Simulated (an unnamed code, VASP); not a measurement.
## PbSe in VASP and in the unnamed code

```xyz
2
Lattice="-2.1983 2.1983 3.1093 2.1983 -2.1983 3.1093 2.1983 2.1983 -3.1093" Properties=species:S:1:pos:R:3 pbc="T T T"
Pb    0.0000    0.0000    3.0945
Se    0.0000    0.0000    6.1998
```

Change from the starting cell: the structure that the rattled cell fell into.

Alike in both runs: functional PBE; k mesh 10 × 10 × 10; occupations gaussian, width 0.02 eV; no spin polarisation.

The unnamed code relaxed the structure, and its values are those at the end. VASP's run is a single point on that final structure, the one shown.

|  | VASP | unnamed code |
| --- | --- | --- |
| version | VASP 6.6.1 | unnamed code |
| potentials or method | VASP PAW PBE potentials, release 64 (Pb_d, Se) | scalar-relativistic, plane waves, PAW |
| plane-wave cutoff (eV) | 520 | 420 |
| valence electrons in the cell | 20 | 30 |

The unnamed code gave:

| Item | Value |
| --- | --- |
| gap on the k mesh at the Fermi level (eV) | 0.43 |
| least direct gap on the mesh (eV) | 0.43 |
| pressure (GPa) | 0.0 |

Q: Which values does VASP return?

A: gap on the k mesh at the Fermi level (eV): 0.44; least direct gap on the mesh (eV): 0.44; pressure (GPa): 0.0.

VASP's potentials hold 20 valence electrons a cell and the unnamed code's 30, so a difference there can come from the potentials and not from the codes.

Neither program's run includes spin-orbit coupling.

How long it took:

|  | VASP | unnamed code |
| --- | --- | --- |
| wall time | not given | 60 s |
| run on | 1 core | 1 thread |
| processor | Intel Xeon Platinum 8259CL (Skylake/Cascade Lake) | Arm Neoverse V2 |
| launch command | `mpirun -np 1 vasp_std > vasp.out` | `dft run input.yaml --threads 1 --pin off --max-ram 2048MiB --backend cpu --events-out ev --progress --plain --runs-dir out` |

Each run was timed once on a shared host, so it is rough. The unnamed code's time covers its whole relaxation, of 6 steps. The unnamed code was a development build. These times show the scale of the cost.
